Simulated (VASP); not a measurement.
# SiO2 (C2/c) in VASP: notebook

The runs below take SiO2 through single point, with LDA.

All numbers are computed with VASP 6.6.1; they aren't measurements. Logs are shortened: lines on timing, memory, paths and dates and some standing lists are left out, and cuts for length are marked.

### 1 The cell of the first run

It takes space group C2/c (No. 15, monoclinic). The conventional cell has a = 10.469 Å, b = 8.962 Å, c = 5.180 Å, α = 90.00°, β = 116.69°, γ = 90.00°. Si (site symmetry 1) has 4 O at 1.60 to 1.61 Å within 2.1 Å. O (site symmetry 2) has 2 Si at 1.61 Å within 2.1 Å. Within 2.1 Å of O (site symmetry 1) lie 2 Si at 1.61 Å. O (site symmetry -1) has 2 Si at 1.60 Å within 2.1 Å.

### 2 Single point, LDA (biaxial strain in the a-b plane: +1.0 %, then relaxed in part)

Input file INCAR:

```
  PREC = Accurate
  ENCUT = 520
  EDIFF = 1E-6
  ISMEAR = 0
  SIGMA = 0.02
  LREAL = False
  LASPH = True
  NELM = 100
  ALGO = Normal
  ISIF = 2
  LWAVE = False
  LCHARG = False
  GGA = CA
  NBANDS = 44
```

Input file KPOINTS:

```
Automatic mesh
0
Gamma
  6 6 6
```

Input file POSCAR:

```
SiO2
1.0
   -2.7095917592      4.7468673898      4.4810596902
    2.7095917592     -4.7468673898      4.4810596902
    2.4690888434      4.6153225710     -4.4810596902
Si O
4 8
Direct
    0.9240145392      0.8241939052      0.0612678687
    0.7370739635      0.1372533295      0.5612678687
    0.0759854608      0.1758060948      0.9387321313
    0.2629260365      0.8627466705      0.4387321313
    0.1228695846      0.8728695846      0.2500000000
    0.8771304154      0.1271304154      0.7500000000
    0.8007418249      0.4749105638      0.7448795395
    0.2300310243      0.0558622854      0.7551204605
    0.1992581751      0.5250894362      0.2551204605
    0.7699689757     -0.0558622854      0.2448795395
    0.0000000000      0.0000000000      0.0000000000
    0.5000000000      0.0000000000      0.5000000000
```

Potentials or basis: VASP PAW LDA potentials, release 64 (Si, O).

Command:

```console
> cat potpaw_LDA.64/Si/POTCAR potpaw_LDA.64/O/POTCAR > POTCAR
> mpirun -np 1 vasp_std > vasp.out
```

OUTCAR:

```text
PREC = Accurate
   ENCUT = 520
   EDIFF = 1E-6
   ISMEAR = 0
   LREAL = False
   LASPH = True
   NELM = 100
   ISIF = 2
   GGA = CA

 ion  position               nearest neighbor table
   1  0.924  0.824  0.061-  11 1.60   5 1.61   7 1.61  10 1.61   2 3.08   2 3.08
   2  0.737  0.137  0.561-  12 1.60   6 1.61  10 1.61   7 1.61   1 3.08   1 3.08
   3  0.076  0.176  0.939-  11 1.60   6 1.61   9 1.61   8 1.61   4 3.08   4 3.08
   4  0.263  0.863  0.439-  12 1.60   5 1.61   8 1.61   9 1.61   3 3.08   3 3.08
   5  0.123  0.873  0.250-   1 1.61   4 1.61
   6  0.877  0.127  0.750-   2 1.61   3 1.61
   7  0.801  0.475  0.745-   1 1.61   2 1.61
   8  0.230  0.056  0.755-   4 1.61   3 1.61
   9  0.199  0.525  0.255-   3 1.61   4 1.61
  10  0.770  0.944  0.245-   2 1.61   1 1.61
  11  0.000  0.000  0.000-   1 1.60   3 1.60
  12  0.500  0.000  0.500-   2 1.60   4 1.60

  LATTYP: Found a base centered monoclinic cell.
 ALAT       =    10.4685437671
 B/A-ratio  =     0.8560999103
 C/A-ratio  =     0.4948492501
 COS(beta)  =    -0.4491733889

  Lattice vectors:

 A1 = (  -2.4690888434,  -4.6153225710,   4.4810596902)
 A2 = (  -2.4690888434,  -4.6153225710,  -4.4810596902)
 A3 = (   5.1786806026,  -0.1315448188,   0.0000000000)

Analysis of symmetry for initial positions (statically):
=====================================================================
 Subroutine PRICEL returns:
 Original cell was already a primitive cell.

 Routine SETGRP: Setting up the symmetry group for a
 base centered monoclinic supercell.

 Subroutine GETGRP returns: Found  4 space group operations
 (whereof  2 operations were pure point group operations)
 out of a pool of  4 trial point group operations.

The static configuration has the point symmetry S_2 .
 The point group associated with its full space group is C_2h.

Analysis of symmetry for dynamics (positions and initial velocities):
=====================================================================
 Subroutine PRICEL returns:
 Original cell was already a primitive cell.

 Routine SETGRP: Setting up the symmetry group for a
 base centered monoclinic supercell.

 Subroutine GETGRP returns: Found  4 space group operations
 (whereof  2 operations were pure point group operations)
 out of a pool of  4 trial point group operations.

The dynamic configuration has the point symmetry S_2 .
 The point group associated with its full space group is C_2h.

 Subroutine INISYM returns: Found  4 space group operations
 (whereof  2 operations are pure point group operations),
 and found     1 'primitive' translations

----------------------------------------------------------------------------------------

                                     Primitive cell

  volume of cell :     217.1170

  direct lattice vectors                    reciprocal lattice vectors
    -2.709591759  4.746867390  4.481059690     0.002714943  0.106882359  0.111580750
     2.709591759 -4.746867390  4.481059690     0.193225462  0.004963720  0.111580750
     2.469088843  4.615322571 -4.481059690     0.195940405  0.111846079  0.000000000

  length of vectors
     7.067852111  7.067852111  6.890391723     0.154536317  0.223183739  0.225615131

  position of ions in fractional coordinates (direct lattice)
     0.924014539  0.824193905  0.061267869
     0.737073964  0.137253329  0.561267869
     0.075985461  0.175806095  0.938732131
     0.262926036  0.862746671  0.438732131
     0.122869585  0.872869585  0.250000000
     0.877130415  0.127130415  0.750000000
     0.800741825  0.474910564  0.744879539
     0.230031024  0.055862285  0.755120461
     0.199258175  0.525089436  0.255120461
     0.769968976  0.944137715  0.244879539
     0.000000000  0.000000000  0.000000000
     0.500000000  0.000000000  0.500000000

  ion indices of the primitive-cell ions
   primitive index   ion index
                 1           1
                 2           2
                 3           3
                 4           4
                 5           5
                 6           6
                 7           7
                 8           8
                 9           9
                10          10
                11          11
                12          12

----------------------------------------------------------------------------------------

 KPOINTS: Automatic mesh

Automatic generation of k-mesh.
 Grid dimensions read from file:
 generate k-points for:    6    6    6

 Generating k-lattice:

  Cartesian coordinates                     Fractional coordinates (reciprocal lattice)
     0.000452490  0.017813727  0.018596792     0.166666667 -0.000000000  0.000000000
     0.032204244  0.000827287  0.018596792     0.000000000  0.166666667 -0.000000000
     0.032656734  0.018641013  0.000000000     0.000000000  0.000000000  0.166666667

  Length of vectors
     0.025756053  0.037197290  0.037602522

  Shift w.r.t. Gamma in fractional coordinates (k-lattice)
     0.000000000  0.000000000  0.000000000

 Subroutine IBZKPT returns following result:
 ===========================================

 Found     68 irreducible k-points:

 Following reciprocal coordinates:
            Coordinates               Weight
  0.000000  0.000000  0.000000      1.000000
  0.166667  0.000000 -0.000000      4.000000
  0.333333 -0.000000  0.000000      4.000000
  0.500000  0.000000  0.000000      2.000000
  0.000000  0.166667  0.000000      4.000000
  0.166667  0.166667  0.000000      4.000000
[... 16 lines left out ...]
  0.333333 -0.000000  0.166667      4.000000
  0.500000 -0.000000  0.166667      4.000000
 [... further k-points ...]
   k-points           NKPTS =     68   k-points in BZ     NKDIM =     68   number of bands    NBANDS=     44
   number of dos      NEDOS =    301   number of ions     NIONS =     12
   total plane-waves  NPLWV = 157464
   dimension x,y,z NGX =    54 NGY =   54 NGZ =   54
   dimension x,y,z NGXF=   108 NGYF=  108 NGZF=  108
   ions per type =               4   8
   NGX,Y,Z   is equivalent  to a cutoff of  12.70, 12.70, 13.03 a.u.
   NGXF,Y,Z  is equivalent  to a cutoff of  25.40, 25.40, 26.06 a.u.
 SYSTEM =  unknown system
   PREC   = accura    normal or accurate (medium, high low for compatibility)
   ISTART =      0    job   : 0-new  1-cont  2-samecut
   ICHARG =      2    charge: 1-file 2-atom 10-const
   ISPIN  =      1    spin polarized calculation?
   LNONCOLLINEAR =      F non collinear calculations
   LSORBIT =      F    spin-orbit coupling
   LASPH  =      T    aspherical Exc in radial PAW
   ENCUT  =  520.0 eV  38.22 Ry    6.18 a.u.  13.14 13.14 12.81*2*pi/ulx,y,z
   NELM   =    100;   NELMIN=  2; NELMDL= -5     # of ELM steps
   EDIFF  = 0.1E-05   stopping-criterion for ELM
   LREAL  =      F    real-space projection
   EDIFFG = 0.1E-04   stopping-criterion for IOM
   NSW    =      0    number of steps for IOM
   IBRION =     -1    ionic relax: 0-MD 1-quasi-New 2-CG
   NFREE  =      0    steps in history (QN), initial steepest desc. (CG)
   ISIF   =      2    stress and relaxation
   ISYM   =      2    0-nonsym 1-usesym 2-fastsym
   POTIM  = 0.5000    time-step for ionic-motion
   TEBEG  =    0.0;   TEEND  =   0.0 temperature during run
   PSTRESS=    0.0 pullay stress
   NELECT =      64.0000    total number of electrons
   NUPDOWN=      -1.0000    fix difference up-down
   EMIN   =  10.00;   EMAX   =-10.00  energy-range for DOS
   EFERMI =   0.00;   METHOD = LEGACY
   ISMEAR =     0;   SIGMA  =   0.02  broadening in eV -4-tet -1-fermi 0-gaus
   EFERMI_NEDOS =   21; number of points for ismear=-14 and -15
   IALGO  =     38    algorithm
   IMIX   =      4    mixing-type and parameters
     AMIX     =   0.40;   BMIX     =  1.00
     AMIX_MAG =   1.60;   BMIX_MAG =  1.00
  volume/ion in A,a.u.               =      18.09       122.10
  Fermi-wavevector in a.u.,A,eV,Ry     =   1.089524  2.058902 16.150972  1.187063
  Thomas-Fermi vector in A             =   2.225729
   LORBIT       =      0    0 simple, 1 ext, 2 COOP (PROOUT), +10 PAW based schemes
   GGA     = CA    functional components
   LHFCALC =     F    Hartree Fock is set to
   AEXX    =    0.0000 exact exchange contribution
   IVDW    =     0    specifies the selected vdW correction
   LEPSILON=     F    determine dielectric tensor
   LRPA    =     F    only Hartree local field effects (RPA)
 non-spin polarized calculation
 Gauss-broadening in eV      SIGMA  =   0.02
  energy-cutoff  :      520.00
  volume of cell :      217.12
 maximum number of plane-waves:      5887
 NGX is ok and might be reduce to    54
   NGX = 27   NGY = 27   NGZ = 25

 number of electron      63.9999999 magnetization

 Free energy of the ion-electron system (eV)
  ---------------------------------------------------
  ext. energy  EPLUGINS =         0.00000000
  ---------------------------------------------------
  free energy    TOTEN  =      -103.60384759 eV

  energy without entropy =     -103.60384759  energy(sigma->0) =     -103.60384759

 E-fermi :  -1.5462     XC(G=0):  -7.5403

 val. band max:       -1.6373165982   @ k =   0.0000   0.0000   0.0000
 cond. band min:       3.8166476517   @ k =   0.0000   0.0000   0.0000
 fundamental gap:      5.4539642500
 Fermi energy:        -1.5462423333

 k-point     1 :       0.0000    0.0000    0.0000
  band No.  band energies     occupation
      1     -20.9157      2.00000
      2     -19.9845      2.00000
      3     -19.4560      2.00000
      4     -19.3969      2.00000
      5     -18.8293      2.00000
      6     -18.7743      2.00000
[... 36 lines left out ...]
     43       8.6906      0.00000
     44       9.0264      0.00000
[... 1040 lines left out ...]
      4     -19.1650      2.00000
      5     -18.7946      2.00000
      6     -18.7819      2.00000
[... 36 lines left out ...]
     43       8.8119      0.00000
     44       9.1483      0.00000

 [... further k-points ...]

------------------------ aborting loop because EDIFF is reached ----------------------------------------

  FORCE on cell =-STRESS in cart. coord.  units (eV):
  Direction    XX          YY          ZZ          XY          YZ          ZX
  --------------------------------------------------------------------------------------
  -------------------------------------------------------------------------------------
  Total        0.4807332      0.0062817     -1.4172111      0.2844819     -0.0000000     -0.0000000
  in kB        3.5474877      0.0463549    -10.4580639      2.0992848     -0.0000000     -0.0000000
  external PRESSURE =      -2.2880737 kB  Pullay stress =       0.0000000 kB

 VOLUME and BASIS-vectors are now :
 -----------------------------------------------------------------------------
  energy-cutoff  :      520.00
  volume of cell :      217.12
      direct lattice vectors                 reciprocal lattice vectors
    -2.709591759  4.746867390  4.481059690     0.002714943  0.106882359  0.111580750
     2.709591759 -4.746867390  4.481059690     0.193225462  0.004963720  0.111580750
     2.469088843  4.615322571 -4.481059690     0.195940405  0.111846079  0.000000000

 POSITION                                       TOTAL-FORCE (eV/Angst)
 -----------------------------------------------------------------------------------
     -0.11920      0.75661      7.55928        -0.003033     -0.040380      0.030989
     -0.23945      5.43770      1.40284        -0.003033     -0.040380     -0.030989
      2.58829      3.85872     -3.07822         0.003033      0.040380     -0.030989
      2.70854     -0.82238      3.07822         0.003033      0.040380      0.030989
      2.64947     -2.40632      3.34170        -0.000000      0.000000      0.000529
     -0.18038      7.02164      1.13936         0.000000     -0.000000     -0.000529
      0.95630      4.98454      2.37842        -0.009230     -0.012855      0.003519
      1.39253      4.31188     -2.10263         0.009230      0.012855      0.003519
      1.51278     -0.36921      2.10263         0.009230      0.012855     -0.003519
      1.07656      0.30344      6.58369        -0.009230     -0.012855     -0.003519
      0.00000      0.00000      0.00000         0.000000     -0.000000      0.000000
     -0.12025      4.68109      0.00000        -0.000000      0.000000      0.000000
 -----------------------------------------------------------------------------------
    total drift:                                0.000000     -0.000000      0.000000

  FREE ENERGIE OF THE ION-ELECTRON SYSTEM (eV)
  ---------------------------------------------------
  free  energy   TOTEN  =      -103.6038475899 eV

  energy  without entropy=     -103.6038475899  energy(sigma->0) =     -103.60384759
```

It took 9.2 min on 1 thread of Intel Xeon 6975P-C (Granite Rapids), shared host; peak memory 0.59 GiB.

Results:

| Item | Value |
| --- | --- |
| Free energy | -103.6038 eV |
| Pressure | -0.2 GPa |
| Largest force | 0.051 eV/Å |
| Band gap on the k mesh | 5.45 eV |

Forces on the atoms (eV/Å):
```
Si  -0.003 -0.040  0.031
Si  -0.003 -0.040 -0.031
Si   0.003  0.040 -0.031
Si   0.003  0.040  0.031
O    0.000  0.000  0.001
O    0.000  0.000 -0.001
O   -0.009 -0.013  0.004
O    0.009  0.013  0.004
O    0.009  0.013 -0.004
O   -0.009 -0.013 -0.004
O    0.000  0.000  0.000
O    0.000  0.000  0.000
```

Stress tensor (GPa, compression positive):
```
 0.35  0.21  0.00
 0.21  0.00  0.00
 0.00  0.00 -1.05
```

Caveat: the cell differs from its parent crystal (biaxial strain in the a-b plane: +1.0 %, then relaxed in part). A k mesh can miss the band edges.

### 3 Single point, LDA (biaxial strain in the a-b plane: +2.0 %)

INCAR: that of step 2 with these lines changed.

```diff
@@ -2,3 +2,3 @@
   ENCUT = 520
-  EDIFF = 1E-6
+  EDIFF = 1E-7
   ISMEAR = 0
@@ -7,3 +7,3 @@
   LASPH = True
-  NELM = 100
+  NELM = 60
   ALGO = Normal
```

KPOINTS is that of step 2.

POSCAR: that of step 2 with these lines changed.

```diff
@@ -2,5 +2,5 @@
 1.0
-   -2.7095917592      4.7468673898      4.4810596902
-    2.7095917592     -4.7468673898      4.4810596902
-    2.4690888434      4.6153225710     -4.4810596902
+   -2.6673647071      4.8326295758      4.5254266178
+    2.6673647071     -4.8326295758      4.5254266178
+    2.5390817457      4.7618239329     -4.5254266178
 Si O
```

Potentials or basis: VASP PAW LDA potentials, release 64 (Si, O).

Command:

```console
> cat potpaw_LDA.64/Si/POTCAR potpaw_LDA.64/O/POTCAR > POTCAR
> mpirun -np 1 vasp_std > vasp.out
```

Wall time 41 min (1 thread of Intel Xeon 8259CL, shared host); peak memory 0.62 GiB.

Results (log left out):

* Free energy: -103.4048 eV
* Pressure: -5.3 GPa
* Largest force: 0.732 eV/Å
* Band gap on the k mesh: 5.32 eV

Forces on the atoms (eV/Å):
```
Si  -0.180  0.636  0.313
Si  -0.180  0.636 -0.313
Si   0.180 -0.636 -0.313
Si   0.180 -0.636  0.313
O    0.000  0.000 -0.309
O    0.000  0.000  0.309
O    0.381  0.299  0.153
O   -0.381 -0.299  0.153
O   -0.381 -0.299 -0.153
O    0.381  0.299 -0.153
O    0.000  0.000  0.000
O    0.000  0.000  0.000
```

Stress tensor (GPa, compression positive):
```
-2.90 -0.95  0.00
-0.95 -7.99  0.00
 0.00  0.00 -5.12
```

Levels at points of the mesh, in eV from the valence-band top:
```
           k point  band 29  band 30  band 31  band 32  band 33  band 34  band 35  band 36
(0.00, 0.00, 0.00)    -0.81    -0.68    -0.38     0.00     5.32     8.28     8.39     8.73
(0.50, 0.00, 0.00)    -0.52    -0.45    -0.29    -0.14     6.27     6.90     8.25     8.78
(0.00, 0.50, 0.00)    -0.82    -0.80    -0.68    -0.15     7.30     7.79     8.15     8.46
(0.50, 0.50, 0.00)    -0.88    -0.88    -0.30    -0.30     7.50     7.50     8.64     8.64
(0.00, 0.00, 0.50)    -0.93    -0.93    -0.40    -0.40     7.61     7.61     8.67     8.67
(0.50, 0.50, 0.50)    -0.53    -0.20    -0.18    -0.02     7.23     7.25     7.51     7.86
```

Caveat: the cell differs from its parent crystal (biaxial strain in the a-b plane: +2.0 %); the stress differs along the axes, from -8 to -3 GPa. A k mesh can miss the band edges.
